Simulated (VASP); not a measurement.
# MnS (Fm-3m) in VASP: a series of runs, part 2 of 2

VASP 6.6.1. Earlier steps stand in the parts before.

### 5 Single point, LDA, collinear spin, ferromagnetic start

This run uses another cell than the first one, of 17.67 Å³/atom.

INCAR

```
SYSTEM = MnS
PREC = Accurate ; ENCUT = 520
EDIFF = 1E-6 ; ISMEAR = -1
SIGMA = 0.05 ; LREAL = .False.
LASPH = .True. ; NELM = 150
ALGO = Normal ; ISIF = 2
LWAVE = .False. ; LCHARG = .True.
ISPIN = 2 ; MAGMOM = 4 0
LORBIT = 11 ; LMAXMIX = 4
LELF = .True. ; LVHAR = .True.
NBANDS = 20
```

KPOINTS

```
Automatic mesh
0
Gamma
  9 9 9
  0 0 0
```

POSCAR

```
MnS
1.0
    0.0000000000      2.6045000000      2.6045000000
    2.6045000000      0.0000000000      2.6045000000
    2.6045000000      2.6045000000      0.0000000000
Mn S
1 1
Direct
    0.0000000000      0.0000000000      0.0000000000
    0.5000000000      0.5000000000      0.5000000000
```

Potentials or basis: VASP PAW LDA potentials, release 64 (Mn_pv, S).

Launch:

```console
$ cat potpaw_LDA.64/Mn_pv/POTCAR potpaw_LDA.64/S/POTCAR > POTCAR
$ mpirun -np 1 vasp_std > vasp.out
```

OUTCAR:

```text
SYSTEM = MnS
   PREC = Accurate
   ENCUT = 520
   EDIFF = 1E-6
   ISMEAR = -1
   LREAL = .False.
   LASPH = .True.
   NELM = 150
   ISIF = 2
   ISPIN = 2
   LORBIT = 11

 ion  position               nearest neighbor table
   1  0.000  0.000  0.000-   2 2.60   2 2.60   2 2.60   2 2.60   2 2.60   2 2.60
   2  0.500  0.500  0.500-   1 2.60   1 2.60   1 2.60   1 2.60   1 2.60   1 2.60

  LATTYP: Found a face centered cubic cell.
 ALAT       =     5.2090000000

  Lattice vectors:

 A1 = (   0.0000000000,   2.6045000000,   2.6045000000)
 A2 = (   2.6045000000,   0.0000000000,   2.6045000000)
 A3 = (   2.6045000000,   2.6045000000,   0.0000000000)

Analysis of symmetry for initial positions (statically):
=====================================================================
 Subroutine PRICEL returns:
 Original cell was already a primitive cell.

 Routine SETGRP: Setting up the symmetry group for a
 face centered cubic supercell.

 Subroutine GETGRP returns: Found 48 space group operations
 (whereof 48 operations were pure point group operations)
 out of a pool of 48 trial point group operations.

The static configuration has the point symmetry O_h .

Analysis of symmetry for dynamics (positions and initial velocities):
=====================================================================
 Subroutine PRICEL returns:
 Original cell was already a primitive cell.

 Routine SETGRP: Setting up the symmetry group for a
 face centered cubic supercell.

 Subroutine GETGRP returns: Found 48 space group operations
 (whereof 48 operations were pure point group operations)
 out of a pool of 48 trial point group operations.

The dynamic configuration has the point symmetry O_h .

Analysis of structural, dynamic, and magnetic symmetry:
=====================================================================
 Subroutine PRICEL returns:
 Original cell was already a primitive cell.

 Routine SETGRP: Setting up the symmetry group for a
 face centered cubic supercell.

 Subroutine GETGRP returns: Found 48 space group operations
 (whereof 48 operations were pure point group operations)
 out of a pool of 48 trial point group operations.

The overall configuration has the point symmetry O_h .

 Subroutine INISYM returns: Found 48 space group operations
 (whereof 48 operations are pure point group operations),
 and found     1 'primitive' translations

----------------------------------------------------------------------------------------

                                     Primitive cell

  volume of cell :      35.3348

  direct lattice vectors                    reciprocal lattice vectors
     0.000000000  2.604500000  2.604500000    -0.191975427  0.191975427  0.191975427
     2.604500000  0.000000000  2.604500000     0.191975427 -0.191975427  0.191975427
     2.604500000  2.604500000  0.000000000     0.191975427  0.191975427 -0.191975427

  length of vectors
     3.683319223  3.683319223  3.683319223     0.332511194  0.332511194  0.332511194

  position of ions in fractional coordinates (direct lattice)
     0.000000000  0.000000000  0.000000000
     0.500000000  0.500000000  0.500000000

  ion indices of the primitive-cell ions
[... 65 lines left out ...]
 SYSTEM =  MnS
   PREC   = accura    normal or accurate (medium, high low for compatibility)
   ISTART =      0    job   : 0-new  1-cont  2-samecut
   ICHARG =      2    charge: 1-file 2-atom 10-const
   ISPIN  =      2    spin polarized calculation?
   LNONCOLLINEAR =      F non collinear calculations
   LSORBIT =      F    spin-orbit coupling
   LASPH  =      T    aspherical Exc in radial PAW
   ENCUT  =  520.0 eV  38.22 Ry    6.18 a.u.   6.85  6.85  6.85*2*pi/ulx,y,z
   NELM   =    150;   NELMIN=  2; NELMDL= -5     # of ELM steps
   EDIFF  = 0.1E-05   stopping-criterion for ELM
   LREAL  =      F    real-space projection
   EDIFFG = 0.1E-04   stopping-criterion for IOM
   NSW    =      0    number of steps for IOM
   IBRION =     -1    ionic relax: 0-MD 1-quasi-New 2-CG
   NFREE  =      0    steps in history (QN), initial steepest desc. (CG)
   ISIF   =      2    stress and relaxation
   ISYM   =      2    0-nonsym 1-usesym 2-fastsym
   POTIM  = 0.5000    time-step for ionic-motion
   TEBEG  =    0.0;   TEEND  =   0.0 temperature during run
   PSTRESS=    0.0 pullay stress
   NELECT =      19.0000    total number of electrons
   NUPDOWN=      -1.0000    fix difference up-down
   EMIN   =  10.00;   EMAX   =-10.00  energy-range for DOS
   EFERMI =   0.00;   METHOD = LEGACY
   ISMEAR =    -1;   SIGMA  =   0.05  broadening in eV -4-tet -1-fermi 0-gaus
   EFERMI_NEDOS =   21; number of points for ismear=-14 and -15
   IALGO  =     38    algorithm
   IMIX   =      4    mixing-type and parameters
     AMIX     =   0.40;   BMIX     =  1.00
     AMIX_MAG =   1.60;   BMIX_MAG =  1.00
  volume/ion in A,a.u.               =      17.67       119.23
  Fermi-wavevector in a.u.,A,eV,Ry     =   1.331246  2.515690 24.112464  1.772216
  Thomas-Fermi vector in A             =   2.460272
   LORBIT       =     11    0 simple, 1 ext, 2 COOP (PROOUT), +10 PAW based schemes
   GGA     = CA    functional components
   LHFCALC =     F    Hartree Fock is set to
   AEXX    =    0.0000 exact exchange contribution
   IVDW    =     0    specifies the selected vdW correction
   LEPSILON=     F    determine dielectric tensor
   LRPA    =     F    only Hartree local field effects (RPA)
 spin polarized calculation
  energy-cutoff  :      520.00
  volume of cell :       35.33
 maximum number of plane-waves:       963
   NGX = 13   NGY = 13   NGZ = 13

 number of electron      18.9999989 magnetization       4.4989767

 Free energy of the ion-electron system (eV)
  ---------------------------------------------------
  ext. energy  EPLUGINS =         0.00000000
  ---------------------------------------------------
  free energy    TOTEN  =       -14.97902485 eV

  energy without entropy =      -14.96825336  energy(sigma->0) =      -14.97363910

 E-fermi :   6.3440     XC(G=0): -10.9791

 val. band max:        6.3430384108   @ k =   0.4444   0.2222   0.1111
 cond. band min:       6.3872923479   @ k =   0.0000   0.0000   0.0000
 fundamental gap:      0.0442539371
 Fermi energy:         6.3440478455

 spin component 1

 k-point     1 :       0.0000    0.0000    0.0000
  band No.  band energies     occupation
      1     -43.5871      1.00000
      2     -43.5871      1.00000
      3     -43.5871      1.00000
      4      -8.1334      1.00000
      5       3.2846      1.00000
      6       3.2846      1.00000
[... 541 lines left out ...]
     19      21.0923      0.00000
     20      21.0923      0.00000

 [... further k-points ...]

 spin component 2

 k-point     1 :       0.0000    0.0000    0.0000
  band No.  band energies     occupation
      1     -39.6061      1.00000
      2     -39.6061      1.00000
      3     -39.6061      1.00000
      4      -7.8303      1.00000
      5       4.7770      1.00000
      6       4.7770      1.00000
[... 541 lines left out ...]
     19      21.4562      0.00000
     20      21.4562      0.00000

 [... further k-points ...]

------------------------ aborting loop because EDIFF is reached ----------------------------------------

  FORCE on cell =-STRESS in cart. coord.  units (eV):
  Direction    XX          YY          ZZ          XY          YZ          ZX
  --------------------------------------------------------------------------------------
  -------------------------------------------------------------------------------------
  Total       -2.7457473     -2.7457473     -2.7457473      0.0000000      0.0000000      0.0000000
  in kB     -124.4996301   -124.4996301   -124.4996301      0.0000000      0.0000000      0.0000000
  external PRESSURE =    -124.4996301 kB  Pullay stress =       0.0000000 kB

 VOLUME and BASIS-vectors are now :
 -----------------------------------------------------------------------------
  energy-cutoff  :      520.00
  volume of cell :       35.33
      direct lattice vectors                 reciprocal lattice vectors
     0.000000000  2.604500000  2.604500000    -0.191975427  0.191975427  0.191975427
     2.604500000  0.000000000  2.604500000     0.191975427 -0.191975427  0.191975427
     2.604500000  2.604500000  0.000000000     0.191975427  0.191975427 -0.191975427

 POSITION                                       TOTAL-FORCE (eV/Angst)
 -----------------------------------------------------------------------------------
      0.00000      0.00000      0.00000        -0.000000     -0.000000      0.000000
      2.60450      2.60450      2.60450         0.000000      0.000000      0.000000
 -----------------------------------------------------------------------------------
    total drift:                               -0.000000      0.000000      0.000000

  FREE ENERGIE OF THE ION-ELECTRON SYSTEM (eV)
  ---------------------------------------------------
  free  energy   TOTEN  =       -14.9790248476 eV

  energy  without entropy=      -14.9682533593  energy(sigma->0) =      -14.97363910

 total charge

# of ion       s       p       d       tot
------------------------------------------
    1        0.222   6.162   4.963  11.347
    2        1.329   2.357   0.000   3.686
--------------------------------------------------
tot          1.551   8.519   4.963  15.033

 magnetization (x)

# of ion       s       p       d       tot
------------------------------------------
    1        0.046   0.032   3.986   4.065
    2        0.024   0.069   0.000   0.094
--------------------------------------------------
tot          0.070   0.102   3.986   4.158
```

OSZICAR:

```text
N       E                     dE             d eps       ncg     rms          rms(c)
DAV:   1     0.152881518639E+03    0.15288E+03   -0.10052E+04  2808   0.974E+02
DAV:   2    -0.795341901127E+01   -0.16083E+03   -0.15138E+03  2928   0.284E+02
DAV:   3    -0.161155967269E+02   -0.81622E+01   -0.80654E+01  3276   0.694E+01
DAV:   4    -0.162161394942E+02   -0.10054E+00   -0.10047E+00  3164   0.784E+00
DAV:   5    -0.162176469376E+02   -0.15074E-02   -0.15074E-02  3180   0.101E+00    0.110E+01
DAV:   6    -0.152087326516E+02    0.10089E+01   -0.58248E+00  3100   0.286E+01    0.106E+01
DAV:   7    -0.149933077437E+02    0.21542E+00   -0.96092E-01  3076   0.144E+01    0.564E+00
DAV:   8    -0.149873411864E+02    0.59666E-02   -0.33276E-02  3128   0.163E+00    0.318E+00
DAV:   9    -0.149742976718E+02    0.13044E-01   -0.16473E-02  3660   0.136E+00    0.897E-01
DAV:  10    -0.149793439914E+02   -0.50463E-02   -0.81447E-03  3096   0.887E-01    0.203E-01
DAV:  11    -0.149789992111E+02    0.34478E-03   -0.10322E-03  3104   0.197E-01    0.131E-01
DAV:  12    -0.149789979666E+02    0.12445E-05   -0.22999E-04  3212   0.913E-02    0.978E-02
DAV:  13    -0.149790181552E+02   -0.20189E-04   -0.54467E-06  3100   0.236E-02    0.562E-02
DAV:  14    -0.149790245163E+02   -0.63612E-05   -0.81060E-06  3380   0.294E-02    0.134E-02
DAV:  15    -0.149790248476E+02   -0.33131E-06   -0.17713E-06  2296   0.974E-03
   1 F= -.14979025E+02 E0= -.14973639E+02  d E =-.107715E-01  mag=     4.4986
```

stdout:

```text
POSCAR found type information on POSCAR MnS
 POSCAR found :  2 types and       2 ions
 scaLAPACK will be used
 LDA part: xc-table for (Slater(with rela. corr.)+CA(PZ))
 , standard interpolation
 POSCAR, INCAR and KPOINTS ok, starting setup
 FFT: planning ... GRIDC
 FFT: planning ... GRID_SOFT
 FFT: planning ... GRID
 WAVECAR not read
 entering main loop
```

It took 48 s on 1 thread of Oxide Virtual Turin-like, shared host; peak memory 0.14 GiB.

Results:

```yaml
Free_energy: -14.9790 eV
Pressure: -12.4 GPa
Net_moment: 4.50 μB per cell
Site_moments: Mn +4.07; S +0.09 μB
Valence_electrons_inside_the_program's_atomic_spheres: Mn 11.35; S 3.69
```

Levels at points of the mesh, in eV from the Fermi level:
Spin up:
```tsv
k point	band 9	band 10	band 11	band 12	band 13	band 14	band 15	band 16
(0.00, 0.00, 0.00)	-2.99	-1.82	-1.82	-1.82	1.74	8.69	8.69	8.69
```
Spin down:
```csv
k point,band 5,band 6,band 7,band 8,band 9,band 10
"(0.00, 0.00, 0.00)",-1.57,-1.57,-1.57,0.04,0.04,0.04
```

Caveat: the cell stands under tension; a cell with one magnetic atom can't hold antiferromagnetic order, which such compounds often take; semilocal functionals often make such compounds metallic where correlation or magnetic order opens a gap, which also shifts bond lengths. With open d or f shells a metallic result of LDA can be an artefact of self-interaction; +U or a hybrid may open a gap.

### 6 Overview

```tsv
level	potentials or basis	cell	gap on the mesh (eV)	pressure (GPa)	moment (μB)
RPBE	VASP PAW PBE potentials, release 64 (Mn_pv, S)	a = 3.732 Å, angles 60.0°, 2 atoms	none	-1.6	4.84
LDA	VASP PAW LDA potentials, release 64 (Mn_pv, S)	a = 3.608 Å, angles 60.0°, 2 atoms	none	-11.3	4.23
LDA	VASP PAW LDA potentials, release 64 (Mn_pv, S)	a = 3.634 Å, angles 60.0°, 2 atoms	none	-11.6	4.34
LDA	VASP PAW LDA potentials, release 64 (Mn_pv, S)	a = 3.683 Å, angles 60.0°, 2 atoms	none	-12.4	4.50
```

Alike in all rows: task single point; spin collinear, ferromagnetic start; k mesh 9 × 9 × 9; cutoff (eV) 520; smearing fermi-dirac 0.05 eV.

Caveats: a cell with one magnetic atom can't hold antiferromagnetic order, which such compounds often take; semilocal functionals often make such compounds metallic where correlation or magnetic order opens a gap, which also shifts bond lengths; the cell stands under tension (at least some runs); the PAW data sets were made with another functional, which shifts forces and pressure a little (at least some runs).

Total energies depend on the potentials used, so only differences within one code and one set of settings carry meaning.

The gap in the log of VASP goes by the Fermi energy; the results here count the filled bands.